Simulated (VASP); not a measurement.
# SrP2Se2 (I4/mmm) in VASP: single point with r2SCAN

Aim: the single point of SrP2Se2 with r2SCAN.

Everything below comes from runs of VASP 6.6.1. Logs are shortened: lines on timing, memory, paths and dates and some standing lists are left out, and cuts for length are marked.

### 1 The cell of the first run

Symmetry: I4/mmm, No. 139, tetragonal system. The conventional cell has a = 4.494 Å, b = 4.494 Å, c = 10.298 Å, α = 90.00°, β = 90.00°, γ = 90.00°. P (site symmetry 4mm) has 1 P at 2.35 Å and 4 Se at 2.65 Å within 3.1 Å. Se (site symmetry -4m2) has 4 P at 2.65 Å and 4 Se at 3.18 Å and 4 Sr at 3.42 Å within 3.5 Å. Sr (site symmetry 4/mmm) has 10 P at 3.39 to 3.98 Å and 8 Se at 3.42 Å and 4 Sr at 4.49 Å within 4.5 Å.

### 2 Single point, r2SCAN

File POSCAR:

```
SrP2Se2
1.0
    0.0000000000      4.4937790000      0.0000000000
    4.4937790000      0.0000000000      0.0000000000
    2.2468890000      2.2468890000     -5.1491440000
P Se Sr
2 2 1
Direct
    0.3860000000      0.3860000000      0.2280000000
    0.6140000000      0.6140000000      0.7720000000
    0.7500000000      0.2500000000      0.5000000000
    0.2500000000      0.7500000000      0.5000000000
    0.0000000000      0.0000000000      0.0000000000
```

File INCAR.step1:

```
ALGO = Normal ; EDIFF = 1E-5
ENCUT = 550 ; GGA = PE
GGA_COMPAT = F ; ISMEAR = -1
LASPH = T ; LCHARG = F
LREAL = F ; LWAVE = T
NBANDS = 24 ; NELM = 120
PREC = Accurate ; SIGMA = 0.1
```

File INCAR.step2:

```
ALGO = Normal ; EDIFF = 1E-6
ENCUT = 550 ; GGA_COMPAT = F
ISIF = 2 ; ISMEAR = -1
ISTART = 1 ; LASPH = T
LCHARG = F ; LMIXTAU = T
LREAL = F ; LWAVE = F
METAGGA = R2SCAN ; NBANDS = 24
NELM = 120 ; PREC = Accurate
SIGMA = 0.1
```

File KPOINTS:

```
k-points
0
Gamma
  8 8 8
```

Potentials or basis: VASP PAW PBE potentials, release 64 (P, Se, Sr_sv).

Started as:

```console
$ cat potpaw_PBE.64/P/POTCAR potpaw_PBE.64/Se/POTCAR potpaw_PBE.64/Sr_sv/POTCAR > POTCAR
$ cp INCAR.step1 INCAR
$ mpirun -np 1 vasp_std > vasp.out
$ cp INCAR.step2 INCAR
$ mpirun -np 1 vasp_std > vasp.out
```

OUTCAR:

```text
EDIFF = 1E-6
   ENCUT = 550
   ISIF = 2
   ISMEAR = -1
   ISTART = 1
   LASPH = T
   LREAL = F
   METAGGA = R2SCAN
   NELM = 120
   PREC = Accurate

 ion  position               nearest neighbor table
   1  0.386  0.386  0.228-   2 2.35   3 2.65   4 2.65   4 2.65   3 2.65   5 3.39   5 3.39   5 3.39
                             5 3.39   5 3.98
   2  0.614  0.614  0.772-   1 2.35   3 2.65   4 2.65   3 2.65   4 2.65   5 3.39   5 3.39   5 3.39
                             5 3.39   5 3.98
   3  0.750  0.250  0.500-   1 2.65   2 2.65   1 2.65   2 2.65   5 3.42   5 3.42   5 3.42   5 3.42

   4  0.250  0.750  0.500-   1 2.65   2 2.65   1 2.65   2 2.65   5 3.42   5 3.42   5 3.42   5 3.42

   5  0.000  0.000  0.000-   1 3.39   2 3.39   2 3.39   2 3.39   1 3.39   1 3.39   2 3.39   1 3.39
                             4 3.42   3 3.42   4 3.42   3 3.42   3 3.42   4 3.42   4 3.42   3 3.42

  LATTYP: Found a body centered tetragonal cell.
 ALAT       =     4.4937790000
 C/A-ratio  =     2.2916765600

  Lattice vectors:

 A1 = (  -2.2468890000,   2.2468900000,   5.1491440000)
 A2 = (   2.2468900000,  -2.2468890000,   5.1491440000)
 A3 = (   2.2468890000,   2.2468890000,  -5.1491440000)

Analysis of symmetry for initial positions (statically):
=====================================================================
 Subroutine PRICEL returns:
 Original cell was already a primitive cell.

 Routine SETGRP: Setting up the symmetry group for a
 body centered tetragonal supercell.

 Subroutine GETGRP returns: Found 16 space group operations
 (whereof 16 operations were pure point group operations)
 out of a pool of 16 trial point group operations.

The static configuration has the point symmetry D_4h.

Analysis of symmetry for dynamics (positions and initial velocities):
=====================================================================
 Subroutine PRICEL returns:
 Original cell was already a primitive cell.

 Routine SETGRP: Setting up the symmetry group for a
 body centered tetragonal supercell.

 Subroutine GETGRP returns: Found 16 space group operations
 (whereof 16 operations were pure point group operations)
 out of a pool of 16 trial point group operations.

The dynamic configuration has the point symmetry D_4h.

 Subroutine INISYM returns: Found 16 space group operations
 (whereof 16 operations are pure point group operations),
 and found     1 'primitive' translations

----------------------------------------------------------------------------------------

                                     Primitive cell

  volume of cell :     103.9821

  direct lattice vectors                    reciprocal lattice vectors
     0.000000000  4.493779000  0.000000000     0.000000000  0.222529857  0.097103497
     4.493779000  0.000000000  0.000000000     0.222529857  0.000000000  0.097103497
     2.246889000  2.246889000 -5.149144000     0.000000000  0.000000000 -0.194207037

  length of vectors
     4.493779000  4.493779000  6.050678002     0.242793382  0.242793382  0.194207037

  position of ions in fractional coordinates (direct lattice)
     0.386000000  0.386000000  0.228000000
     0.614000000  0.614000000  0.772000000
     0.750000000  0.250000000  0.500000000
     0.250000000  0.750000000  0.500000000
     0.000000000  0.000000000  0.000000000

  ion indices of the primitive-cell ions
   primitive index   ion index
                 1           1
                 2           2
                 3           3
                 4           4
                 5           5

----------------------------------------------------------------------------------------

 KPOINTS: k-points

Automatic generation of k-mesh.
 Grid dimensions read from file:
 generate k-points for:    8    8    8

 Generating k-lattice:

  Cartesian coordinates                     Fractional coordinates (reciprocal lattice)
     0.000000000  0.027816232  0.012137937     0.125000000  0.000000000 -0.000000000
     0.027816232  0.000000000  0.012137937     0.000000000  0.125000000 -0.000000000
     0.000000000  0.000000000 -0.024275880     0.000000000  0.000000000  0.125000000

  Length of vectors
     0.030349173  0.030349173  0.024275880

  Shift w.r.t. Gamma in fractional coordinates (k-lattice)
     0.000000000  0.000000000  0.000000000

 Subroutine IBZKPT returns following result:
 ===========================================

 Found     59 irreducible k-points:

 Following reciprocal coordinates:
            Coordinates               Weight
  0.000000  0.000000  0.000000      1.000000
  0.125000  0.000000 -0.000000      8.000000
  0.250000  0.000000 -0.000000      8.000000
  0.375000  0.000000  0.000000      8.000000
  0.500000  0.000000 -0.000000      4.000000
  0.125000  0.125000 -0.000000      8.000000
[... 16 lines left out ...]
  0.250000  0.000000  0.125000      4.000000
  0.375000  0.000000  0.125000      8.000000
 [... further k-points ...]
   k-points           NKPTS =     59   k-points in BZ     NKDIM =     59   number of bands    NBANDS=     24
   number of dos      NEDOS =    301   number of ions     NIONS =      5
   total plane-waves  NPLWV =  62208
   dimension x,y,z NGX =    36 NGY =   36 NGZ =   48
   dimension x,y,z NGXF=    72 NGYF=   72 NGZF=   96
   ions per type =               2   2   1
   NGX,Y,Z   is equivalent  to a cutoff of  13.32, 13.32, 13.19 a.u.
   NGXF,Y,Z  is equivalent  to a cutoff of  26.64, 26.64, 26.38 a.u.
 SYSTEM =  unknown system
   PREC   = accura    normal or accurate (medium, high low for compatibility)
   ISTART =      1    job   : 0-new  1-cont  2-samecut
   ICHARG =      0    charge: 1-file 2-atom 10-const
   ISPIN  =      1    spin polarized calculation?
   LNONCOLLINEAR =      F non collinear calculations
   LSORBIT =      F    spin-orbit coupling
   LASPH  =      T    aspherical Exc in radial PAW
   ENCUT  =  550.0 eV  40.42 Ry    6.36 a.u.   8.59  8.59 11.57*2*pi/ulx,y,z
   NELM   =    120;   NELMIN=  2; NELMDL=  0     # of ELM steps
   EDIFF  = 0.1E-05   stopping-criterion for ELM
   LREAL  =      F    real-space projection
   EDIFFG = 0.1E-04   stopping-criterion for IOM
   NSW    =      0    number of steps for IOM
   IBRION =     -1    ionic relax: 0-MD 1-quasi-New 2-CG
   NFREE  =      0    steps in history (QN), initial steepest desc. (CG)
   ISIF   =      2    stress and relaxation
   ISYM   =      2    0-nonsym 1-usesym 2-fastsym
   POTIM  = 0.5000    time-step for ionic-motion
   TEBEG  =    0.0;   TEEND  =   0.0 temperature during run
   PSTRESS=    0.0 pullay stress
   NELECT =      32.0000    total number of electrons
   NUPDOWN=      -1.0000    fix difference up-down
   EMIN   =  10.00;   EMAX   =-10.00  energy-range for DOS
   EFERMI =   0.00;   METHOD = LEGACY
   ISMEAR =    -1;   SIGMA  =   0.10  broadening in eV -4-tet -1-fermi 0-gaus
   EFERMI_NEDOS =   21; number of points for ismear=-14 and -15
   IALGO  =     38    algorithm
   IMIX   =      4    mixing-type and parameters
     AMIX     =   0.40;   BMIX     =  1.00
     AMIX_MAG =   1.60;   BMIX_MAG =  1.00
  volume/ion in A,a.u.               =      20.80       140.34
  Fermi-wavevector in a.u.,A,eV,Ry     =   1.105279  2.088675 16.621451  1.221642
  Thomas-Fermi vector in A             =   2.241764
   LORBIT       =      0    0 simple, 1 ext, 2 COOP (PROOUT), +10 PAW based schemes
   METAGGA = R2SCAN    functional components
   LHFCALC =     F    Hartree Fock is set to
   AEXX    =    0.0000 exact exchange contribution
   IVDW    =     0    specifies the selected vdW correction
   LEPSILON=     F    determine dielectric tensor
   LRPA    =     F    only Hartree local field effects (RPA)
 non-spin polarized calculation
  energy-cutoff  :      550.00
  volume of cell :      103.98
 maximum number of plane-waves:      3084
 NGX is ok and might be reduce to    36

 number of electron      32.0000001 magnetization

 Free energy of the ion-electron system (eV)
  ---------------------------------------------------
  ext. energy  EPLUGINS =         0.00000000
  ---------------------------------------------------
  free energy    TOTEN  =       -61.76691984 eV

  energy without entropy =      -61.66593453  energy(sigma->0) =      -61.71642719

 E-fermi :   5.9543     XC(G=0): -10.7009

 val. band max:        5.9455601890   @ k =  -0.1250   0.3750   0.1250
 cond. band min:       5.9630620637   @ k =  -0.1250   0.0000   0.2500
 fundamental gap:      0.0175018747
 Fermi energy:         5.9543177806

 k-point     1 :       0.0000    0.0000    0.0000
  band No.  band energies     occupation
      1     -31.0745      2.00000
      2     -12.5248      2.00000
      3     -12.4615      2.00000
      4     -12.4615      2.00000
      5     -10.5264      2.00000
      6      -6.8648      2.00000
[... 16 lines left out ...]
     23      10.3277      0.00000
     24      10.6625      0.00000

 k-point     2 :       0.1250    0.0000   -0.0000
  band No.  band energies     occupation
      1     -31.0741      2.00000
      2     -12.5292      2.00000
      3     -12.4850      2.00000
      4     -12.4600      2.00000
      5     -10.3987      2.00000
      6      -7.0319      2.00000
[... 16 lines left out ...]
     23      10.2827      0.00000
     24      10.7987      0.00000

 k-point     3 :       0.2500    0.0000   -0.0000
  band No.  band energies     occupation
      1     -31.0730      2.00000
      2     -12.5552      2.00000
      3     -12.5175      2.00000
      4     -12.4563      2.00000
      5     -10.0472      2.00000
      6      -7.5183      2.00000
[... 16 lines left out ...]
     23      10.6667      0.00000
     24      10.9098      0.00000
[... 514 lines left out ...]
 k-point    23 :       0.2500    0.0000    0.1250
  band No.  band energies     occupation
      1     -31.0731      2.00000
      2     -12.5405      2.00000
      3     -12.5193      2.00000
      4     -12.4559      2.00000
      5     -10.0971      2.00000
      6      -7.5059      2.00000
[... 16 lines left out ...]
     23      10.6757      0.00000
     24      10.9317      0.00000

 k-point    24 :       0.3750    0.0000    0.1250
  band No.  band energies     occupation
      1     -31.0720      2.00000
      2     -12.5895      2.00000
      3     -12.5213      2.00000
      4     -12.4522      2.00000
      5      -9.5994      2.00000
      6      -8.1580      2.00000
[... 16 lines left out ...]
     23      11.0092      0.00000
     24      11.3194      0.00000

 [... further k-points ...]

------------------------ aborting loop because EDIFF is reached ----------------------------------------

  FORCE on cell =-STRESS in cart. coord.  units (eV):
  Direction    XX          YY          ZZ          XY          YZ          ZX
  --------------------------------------------------------------------------------------
  -------------------------------------------------------------------------------------
  Total        6.4648548      6.4648548     -1.9229927     -0.0000000     -0.0000002     -0.0000002
  in kB       99.6118252     99.6118252    -29.6298709     -0.0000000     -0.0000029     -0.0000029
  external PRESSURE =      56.5312599 kB  Pullay stress =       0.0000000 kB

 VOLUME and BASIS-vectors are now :
 -----------------------------------------------------------------------------
  energy-cutoff  :      550.00
  volume of cell :      103.98
      direct lattice vectors                 reciprocal lattice vectors
     0.000000000  4.493779000  0.000000000     0.000000000  0.222529857  0.097103497
     4.493779000  0.000000000  0.000000000     0.222529857  0.000000000  0.097103497
     2.246889000  2.246889000 -5.149144000     0.000000000  0.000000000 -0.194207037

 POSITION                                       TOTAL-FORCE (eV/Angst)
 -----------------------------------------------------------------------------------
      2.24689      2.24689     -1.17400         0.000000      0.000000      2.641207
      4.49378      4.49378     -3.97514        -0.000000     -0.000000     -2.641207
      2.24689      4.49378     -2.57457         0.000000     -0.000000     -0.000000
      4.49378      2.24689     -2.57457        -0.000000      0.000000      0.000000
      0.00000      0.00000      0.00000         0.000000      0.000000      0.000000
 -----------------------------------------------------------------------------------
    total drift:                               -0.000000      0.000000     -0.000000

  FREE ENERGIE OF THE ION-ELECTRON SYSTEM (eV)
  ---------------------------------------------------
  free  energy   TOTEN  =       -61.7669198418 eV

  energy  without entropy=      -61.6659345285  energy(sigma->0) =      -61.71642719
```

It took 9.9 min on 1 thread of Intel Xeon 8481C, shared host; peak memory 0.36 GiB.

What came out:

```
Free energy            : -61.7669 eV
Pressure               : 5.7 GPa
Largest force          : 2.641 eV/Å
Band gap on the k mesh : zero (bands 16 and 17 overlap by 0.75 eV)
```

Forces on the atoms (eV/Å):
```
P    0.000  0.000  2.641
P    0.000  0.000 -2.641
Se   0.000  0.000  0.000
Se   0.000  0.000  0.000
Sr   0.000  0.000  0.000
```

Stress tensor (GPa, compression positive):
```
 9.96  0.00  0.00
 0.00  9.96  0.00
 0.00  0.00 -2.96
```

Levels at points of the mesh, in eV from the Fermi level:
| k point | band 13 | band 14 | band 15 | band 16 | band 17 | band 18 | band 19 | band 20 |
| --- | --- | --- | --- | --- | --- | --- | --- | --- |
| (0.00, 0.00, 0.00) | -3.35 | -2.25 | -2.11 | 0.26 | 0.26 | 2.29 | 2.97 | 3.15 |
| (0.50, 0.00, 0.00) | -4.35 | -2.17 | -0.97 | -0.04 | 1.08 | 1.75 | 2.22 | 3.19 |
| (0.50, 0.50, 0.00) | -2.08 | -0.30 | 0.04 | 0.12 | 0.59 | 1.47 | 3.43 | 4.42 |
| (0.00, 0.00, 0.50) | -2.71 | -2.71 | -2.60 | 0.02 | 0.02 | 0.55 | 0.55 | 1.96 |

Caveat: the stress differs along the axes, from -3 to 10 GPa; the PAW data sets were made with another functional, which shifts forces and pressure a little.
